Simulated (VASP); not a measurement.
# ThSb3 (P4mm) in VASP: single point with PBEsol

Aim: the single point of ThSb3 with PBEsol.

Everything below comes from runs of VASP 6.6.1. Logs are shortened: lines on timing, memory, paths and dates and some standing lists are left out, and cuts for length are marked.

## 1. The cell of the first run

Symmetry: P4mm, No. 99, tetragonal system. Conventional cell: a = 4.715 Å, b = 4.715 Å, c = 4.715 Å, α = 90.00°, β = 90.00°, γ = 90.00°. Within 4.2 Å of Th (site symmetry 4mm) lie 12 Sb at 3.20 to 3.48 Å. Sb (site symmetry 2mm) has 4 Th at 3.20 to 3.48 Å and 8 Sb at 3.33 Å within 4.2 Å. Sb (site symmetry 4mm) has 8 Sb at 3.33 Å and 4 Th at 3.34 Å within 4.4 Å.

## 2. Single point, PBEsol (atom 1 (Th) moved 0.2 Å along z)

Input file INCAR:

```
SYSTEM = ThSb3
PREC = Accurate ; ENCUT = 520
EDIFF = 1E-6 ; ISMEAR = 0
SIGMA = 0.05 ; LREAL = .FALSE.
LASPH = .TRUE. ; NELM = 100
ALGO = Fast ; ISIF = 2
LWAVE = .FALSE. ; LCHARG = .FALSE.
GGA = PS ; NBANDS = 22
```

Input file KPOINTS:

```
Automatic mesh
0
G
  8 8 8
  0 0 0
```

Input file POSCAR:

```
ThSb3
1.0
    4.7148909326      0.0000000000      0.0000000000
    0.0000000000      4.7148909326      0.0000000000
    0.0000000000      0.0000000000      4.7148909326
Th Sb
1 3
Direct
    0.0000000000      0.0000000000      0.0424187967
    0.0000000000      0.5000000000      0.5000000000
    0.5000000000      0.5000000000      0.0000000000
    0.5000000000      0.0000000000      0.5000000000
```

Potentials or basis: VASP PAW PBE potentials, release 64 (Th, Sb).

Launch:

```sh
$ cat potpaw_PBE.64/Th/POTCAR potpaw_PBE.64/Sb/POTCAR > POTCAR
$ mpirun -np 1 vasp_std > vasp.out
```

OUTCAR:

```text
SYSTEM = ThSb3
   PREC = Accurate
   ENCUT = 520
   EDIFF = 1E-6
   ISMEAR = 0
   LREAL = .FALSE.
   LASPH = .TRUE.
   NELM = 100
   ISIF = 2
   GGA = PS

 ion  position               nearest neighbor table
   1  0.000  0.000  0.042-   2 3.20   4 3.20   2 3.20   4 3.20   3 3.34   3 3.34   3 3.34   3 3.34
                             2 3.48   4 3.48   4 3.48   2 3.48
   2  0.000  0.500  0.500-   1 3.20   1 3.20   4 3.33   3 3.33   3 3.33   4 3.33   3 3.33   4 3.33
                             3 3.33   4 3.33   1 3.48   1 3.48
   3  0.500  0.500  0.000-   2 3.33   4 3.33   2 3.33   4 3.33   4 3.33   4 3.33   2 3.33   2 3.33
                             1 3.34   1 3.34   1 3.34   1 3.34
   4  0.500  0.000  0.500-   1 3.20   1 3.20   3 3.33   3 3.33   2 3.33   3 3.33   3 3.33   2 3.33
                             2 3.33   2 3.33   1 3.48   1 3.48

  LATTYP: Found a simple cubic cell.
 ALAT       =     4.7148909326

  Lattice vectors:

 A1 = (   4.7148909326,   0.0000000000,   0.0000000000)
 A2 = (   0.0000000000,   4.7148909326,   0.0000000000)
 A3 = (   0.0000000000,   0.0000000000,   4.7148909326)

Analysis of symmetry for initial positions (statically):
=====================================================================
 Subroutine PRICEL returns:
 Original cell was already a primitive cell.

 Routine SETGRP: Setting up the symmetry group for a
 simple cubic supercell.

 Subroutine GETGRP returns: Found  8 space group operations
 (whereof  8 operations were pure point group operations)
 out of a pool of 48 trial point group operations.

The static configuration has the point symmetry C_4v.

Analysis of symmetry for dynamics (positions and initial velocities):
=====================================================================
 Subroutine PRICEL returns:
 Original cell was already a primitive cell.

 Routine SETGRP: Setting up the symmetry group for a
 simple cubic supercell.

 Subroutine GETGRP returns: Found  8 space group operations
 (whereof  8 operations were pure point group operations)
 out of a pool of 48 trial point group operations.

The dynamic configuration has the point symmetry C_4v.

 Subroutine INISYM returns: Found  8 space group operations
 (whereof  8 operations are pure point group operations),
 and found     1 'primitive' translations

----------------------------------------------------------------------------------------

                                     Primitive cell

  volume of cell :     104.8130

  direct lattice vectors                    reciprocal lattice vectors
     4.714890933  0.000000000  0.000000000     0.212093984  0.000000000  0.000000000
     0.000000000  4.714890933  0.000000000     0.000000000  0.212093984  0.000000000
     0.000000000  0.000000000  4.714890933     0.000000000  0.000000000  0.212093984

  length of vectors
     4.714890933  4.714890933  4.714890933     0.212093984  0.212093984  0.212093984

  position of ions in fractional coordinates (direct lattice)
     0.000000000  0.000000000  0.042418797
     0.000000000  0.500000000  0.500000000
     0.500000000  0.500000000  0.000000000
     0.500000000  0.000000000  0.500000000

  ion indices of the primitive-cell ions
   primitive index   ion index
                 1           1
                 2           2
                 3           3
                 4           4

----------------------------------------------------------------------------------------

 KPOINTS: Automatic mesh

Automatic generation of k-mesh.
 Grid dimensions read from file:
 generate k-points for:    8    8    8

 Generating k-lattice:

  Cartesian coordinates                     Fractional coordinates (reciprocal lattice)
     0.026511748  0.000000000  0.000000000     0.125000000  0.000000000  0.000000000
     0.000000000  0.026511748  0.000000000     0.000000000  0.125000000  0.000000000
     0.000000000  0.000000000  0.026511748     0.000000000  0.000000000  0.125000000

  Length of vectors
     0.026511748  0.026511748  0.026511748

  Shift w.r.t. Gamma in fractional coordinates (k-lattice)
     0.000000000  0.000000000  0.000000000

 Subroutine IBZKPT returns following result:
 ===========================================

 Found     75 irreducible k-points:

 Following reciprocal coordinates:
            Coordinates               Weight
  0.000000  0.000000  0.000000      1.000000
  0.125000  0.000000  0.000000      4.000000
  0.000000  0.000000  0.125000      2.000000
  0.250000  0.000000  0.000000      4.000000
  0.000000  0.000000  0.250000      2.000000
  0.375000  0.000000  0.000000      4.000000
[... 16 lines left out ...]
  0.375000  0.250000  0.000000      8.000000
  0.000000  0.375000  0.250000      8.000000
 [... further k-points ...]
   k-points           NKPTS =     75   k-points in BZ     NKDIM =     75   number of bands    NBANDS=     22
   number of dos      NEDOS =    301   number of ions     NIONS =      4
   total plane-waves  NPLWV =  46656
   dimension x,y,z NGX =    36 NGY =   36 NGZ =   36
   dimension x,y,z NGXF=    72 NGYF=   72 NGZF=   72
   ions per type =               1   3
   NGX,Y,Z   is equivalent  to a cutoff of  12.69, 12.69, 12.69 a.u.
   NGXF,Y,Z  is equivalent  to a cutoff of  25.39, 25.39, 25.39 a.u.
 SYSTEM =  ThSb3
   PREC   = accura    normal or accurate (medium, high low for compatibility)
   ISTART =      0    job   : 0-new  1-cont  2-samecut
   ICHARG =      2    charge: 1-file 2-atom 10-const
   ISPIN  =      1    spin polarized calculation?
   LNONCOLLINEAR =      F non collinear calculations
   LSORBIT =      F    spin-orbit coupling
   LASPH  =      T    aspherical Exc in radial PAW
   ENCUT  =  520.0 eV  38.22 Ry    6.18 a.u.   8.77  8.77  8.77*2*pi/ulx,y,z
   NELM   =    100;   NELMIN=  2; NELMDL= -5     # of ELM steps
   EDIFF  = 0.1E-05   stopping-criterion for ELM
   LREAL  =      F    real-space projection
   EDIFFG = 0.1E-04   stopping-criterion for IOM
   NSW    =      0    number of steps for IOM
   IBRION =     -1    ionic relax: 0-MD 1-quasi-New 2-CG
   NFREE  =      0    steps in history (QN), initial steepest desc. (CG)
   ISIF   =      2    stress and relaxation
   ISYM   =      2    0-nonsym 1-usesym 2-fastsym
   POTIM  = 0.5000    time-step for ionic-motion
   TEBEG  =    0.0;   TEEND  =   0.0 temperature during run
   PSTRESS=    0.0 pullay stress
   NELECT =      27.0000    total number of electrons
   NUPDOWN=      -1.0000    fix difference up-down
   EMIN   =  10.00;   EMAX   =-10.00  energy-range for DOS
   EFERMI =   0.00;   METHOD = LEGACY
   ISMEAR =     0;   SIGMA  =   0.05  broadening in eV -4-tet -1-fermi 0-gaus
   EFERMI_NEDOS =   21; number of points for ismear=-14 and -15
   IALGO  =     68    algorithm
   IMIX   =      4    mixing-type and parameters
     AMIX     =   0.40;   BMIX     =  1.00
     AMIX_MAG =   1.60;   BMIX_MAG =  1.00
  volume/ion in A,a.u.               =      26.20       176.83
  Fermi-wavevector in a.u.,A,eV,Ry     =   1.041656  1.968445 14.762972  1.085048
  Thomas-Fermi vector in A             =   2.176287
   LORBIT       =      0    0 simple, 1 ext, 2 COOP (PROOUT), +10 PAW based schemes
   GGA     = PS    functional components
   LHFCALC =     F    Hartree Fock is set to
   AEXX    =    0.0000 exact exchange contribution
   IVDW    =     0    specifies the selected vdW correction
   LEPSILON=     F    determine dielectric tensor
   LRPA    =     F    only Hartree local field effects (RPA)
 non-spin polarized calculation
 RMM-DIIS sequential band-by-band and
 Gauss-broadening in eV      SIGMA  =   0.05
  energy-cutoff  :      520.00
  volume of cell :      104.81
 maximum number of plane-waves:      2872
 NGX is ok and might be reduce to    36
   NGX = 17   NGY = 17   NGZ = 17

 number of electron      26.9999999 magnetization

 Free energy of the ion-electron system (eV)
  ---------------------------------------------------
  ext. energy  EPLUGINS =         0.00000000
  ---------------------------------------------------
  free energy    TOTEN  =       -23.79312597 eV

  energy without entropy =      -23.78864893  energy(sigma->0) =      -23.79088745

 E-fermi :   9.2941     XC(G=0): -10.8214

 val. band max:        9.2867030388   @ k =   0.3750   0.2500   0.5000
 cond. band min:       9.3014830805   @ k =   0.2500   0.5000   0.5000
 fundamental gap:      0.0147800416
 Fermi energy:         9.2941401943

 k-point     1 :       0.0000    0.0000    0.0000
  band No.  band energies     occupation
      1     -30.6702      2.00000
      2      -8.7240      2.00000
      3      -8.7152      2.00000
      4      -8.7152      2.00000
      5      -3.2405      2.00000
      6       1.3171      2.00000
[... 14 lines left out ...]
     21      12.5167      0.00000
     22      12.5494      0.00000

 k-point     2 :       0.1250    0.0000    0.0000
  band No.  band energies     occupation
      1     -30.6699      2.00000
      2      -8.7557      2.00000
      3      -8.7169      2.00000
      4      -8.7105      2.00000
      5      -3.0979      2.00000
      6       1.0656      2.00000
[... 14 lines left out ...]
     21      11.5742      0.00000
     22      12.0684      0.00000

 k-point     3 :       0.0000    0.0000    0.1250
  band No.  band energies     occupation
      1     -30.6699      2.00000
      2      -8.7607      2.00000
      3      -8.7105      2.00000
      4      -8.7105      2.00000
      5      -3.0996      2.00000
      6       1.1000      2.00000
[... 14 lines left out ...]
     21      11.9557      0.00000
     22      12.1546      0.00000

 k-point     4 :       0.2500    0.0000    0.0000
  band No.  band energies     occupation
      1     -30.6690      2.00000
      2      -8.8441      2.00000
      3      -8.7053      2.00000
      4      -8.6989      2.00000
      5      -2.6960      2.00000
      6       0.4003      2.00000
[... 14 lines left out ...]
     21      11.3288      0.00000
     22      11.7494      0.00000

 k-point     5 :       0.0000    0.0000    0.2500
  band No.  band energies     occupation
      1     -30.6691      2.00000
      2      -8.8459      2.00000
      3      -8.6989      2.00000
      4      -8.6989      2.00000
      5      -2.7015      2.00000
      6       0.4121      2.00000
[... 14 lines left out ...]
     21      11.2493      0.00000
     22      11.8147      0.00000

 k-point     6 :       0.3750    0.0000    0.0000
  band No.  band energies     occupation
      1     -30.6682      2.00000
      2      -8.9283      2.00000
      3      -8.6935      2.00000
      4      -8.6873      2.00000
      5      -2.0962      2.00000
      6      -0.4284      2.00000
[... 14 lines left out ...]
     21      11.2054      0.00000
     22      11.4304      0.00000

 k-point     7 :       0.0000    0.0000    0.3750
  band No.  band energies     occupation
      1     -30.6683      2.00000
      2      -8.9271      2.00000
      3      -8.6874      2.00000
      4      -8.6874      2.00000
      5      -2.1056      2.00000
      6      -0.4286      2.00000
[... 324 lines left out ...]
      6      -0.9703      2.00000
[... 14 lines left out ...]
     21      11.4259      0.00000
     22      11.5936      0.00000

 k-point    21 :       0.2500    0.2500    0.0000
  band No.  band energies     occupation
      1     -30.6678      2.00000
      2      -8.8310      2.00000
      3      -8.8058      2.00000
      4      -8.6878      2.00000
      5      -2.2335      2.00000
      6       0.4681      2.00000
[... 14 lines left out ...]
     21      11.4926      0.00000
     22      11.6939      0.00000

 k-point    22 :       0.0000    0.2500    0.2500
  band No.  band energies     occupation
      1     -30.6678      2.00000
      2      -8.8346      2.00000
      3      -8.8025      2.00000
      4      -8.6835      2.00000
      5      -2.2366      2.00000
      6       0.4671      2.00000
[... 14 lines left out ...]
     21      11.5397      0.00000
     22      11.6192      0.00000

 k-point    23 :       0.3750    0.2500    0.0000
  band No.  band energies     occupation
      1     -30.6669      2.00000
      2      -8.8982      2.00000
      3      -8.7995      2.00000
      4      -8.6765      2.00000
      5      -1.7374      2.00000
      6      -0.1441      2.00000
[... 14 lines left out ...]
     21      11.5961      0.00000
     22      11.7505      0.00000

 k-point    24 :       0.0000    0.3750    0.2500
  band No.  band energies     occupation
      1     -30.6670      2.00000
      2      -8.8987      2.00000
      3      -8.7992      2.00000
      4      -8.6725      2.00000
      5      -1.7379      2.00000
      6      -0.1512      2.00000
[... 14 lines left out ...]
     21      11.5898      0.00000
     22      11.7321      0.00000

 [... further k-points ...]

------------------------ aborting loop because EDIFF is reached ----------------------------------------

  FORCE on cell =-STRESS in cart. coord.  units (eV):
  Direction    XX          YY          ZZ          XY          YZ          ZX
  --------------------------------------------------------------------------------------
  -------------------------------------------------------------------------------------
  Total        0.4961115      0.4961115      0.6776703      0.0000000     -0.0000000     -0.0000000
  in kB        7.5835915      7.5835915     10.3589104      0.0000000     -0.0000000     -0.0000000
  external PRESSURE =       8.5086978 kB  Pullay stress =       0.0000000 kB

 VOLUME and BASIS-vectors are now :
 -----------------------------------------------------------------------------
  energy-cutoff  :      520.00
  volume of cell :      104.81
      direct lattice vectors                 reciprocal lattice vectors
     4.714890933  0.000000000  0.000000000     0.212093984  0.000000000  0.000000000
     0.000000000  4.714890933  0.000000000     0.000000000  0.212093984  0.000000000
     0.000000000  0.000000000  4.714890933     0.000000000  0.000000000  0.212093984

 POSITION                                       TOTAL-FORCE (eV/Angst)
 -----------------------------------------------------------------------------------
      0.00000      0.00000      0.20000        -0.000000     -0.000000     -0.994264
      0.00000      2.35745      2.35745         0.000000      0.000000      0.527162
      2.35745      2.35745      0.00000         0.000000     -0.000000     -0.060060
      2.35745      0.00000      2.35745         0.000000     -0.000000      0.527162
 -----------------------------------------------------------------------------------
    total drift:                               -0.000000     -0.000000      0.002401

  FREE ENERGIE OF THE ION-ELECTRON SYSTEM (eV)
  ---------------------------------------------------
  free  energy   TOTEN  =       -23.7931259701 eV

  energy  without entropy=      -23.7886489279  energy(sigma->0) =      -23.79088745
```

It took 4 min on 1 thread of AMD EPYC 9R14 (Zen 4), shared host; peak memory 0.32 GiB.

Results:

- Free energy: -23.7931 eV
- Pressure: 0.9 GPa
- Largest force: 0.994 eV/Å
- Band gap on the k mesh: zero (an odd number of electrons rules out a gap without spin polarisation)

Forces on the atoms (eV/Å):
```
Th   0.000  0.000 -0.994
Sb   0.000  0.000  0.527
Sb   0.000  0.000 -0.060
Sb   0.000  0.000  0.527
```

Caveat: the cell differs from its parent crystal (atom 1 (Th) moved 0.2 Å along z); the PAW data sets were made with another functional, which shifts forces and pressure a little; spin-orbit coupling is left out, which moves the levels of the heavy elements; an odd number of electrons without spin polarisation forces a metal; a magnetic or distorted state may lie lower.
